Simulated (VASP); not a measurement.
Set up this calculation in VASP 6.6.1, as the native input.

- Task: single point
- Functional: PBE
- Potentials or basis: VASP PAW PBE potentials, release 64 (Nb_sv)
- Cutoff: 400 eV
- k mesh: 8 × 8 × 1
- Occupations: gaussian, width 0.1 eV
- Spin: no spin polarisation
- Dipole correction: yes
- Further INCAR settings: ALGO = Normal; EDIFF = 1e-06; NBANDS = 34; NELMDL = -8

The structure of Nb lies in POSCAR:

```
Nb
1.0
    3.3111160015      0.0000000000      0.0000000000
    0.0000000000      3.3111160015      0.0000000000
    0.0000000000      0.0000000000     21.7993006655
Nb
4
Direct
    0.5000000000      0.5000000000      0.1834921249
    0.0000000000      0.0000000000      0.2594375887
    0.5000000000      0.5000000000      0.3336918596
    0.0000000000      0.0000000000      0.4036505941
```

These files were run (other wordings do the same):

INCAR

```
PREC = Accurate
ENCUT = 400
EDIFF = 1E-6
ISMEAR = 0
SIGMA = 0.1
LREAL = False
LASPH = True
NELM = 120
ALGO = Normal
ISIF = 2
LWAVE = False
LCHARG = True
LDIPOL = True
IDIPOL = 3
DIPOL = 0.5 0.5 0.295
GGA = PE
LELF = True
LVHAR = True
LVACPOTAV = True
NBANDS = 34
GGA_COMPAT = False
NELMDL = -8
```

KPOINTS

```
Automatic mesh
0
Gamma
  8 8 1
```

Potentials or basis: VASP PAW PBE potentials, release 64 (Nb_sv).

Run with:

```sh
$ cat potpaw_PBE.64/Nb_sv/POTCAR > POTCAR
$ mpirun -np 1 vasp_std > vasp.out
```

It gave:

```yaml
Largest_force: 0.765 eV/Å
Band_gap_on_the_k_mesh: zero (bands 26 and 27 overlap by 0.17 eV)
```

Run time: 2.4 min on 1 thread of Intel Xeon 8481C, on a shared host, peak memory 0.29 GiB.
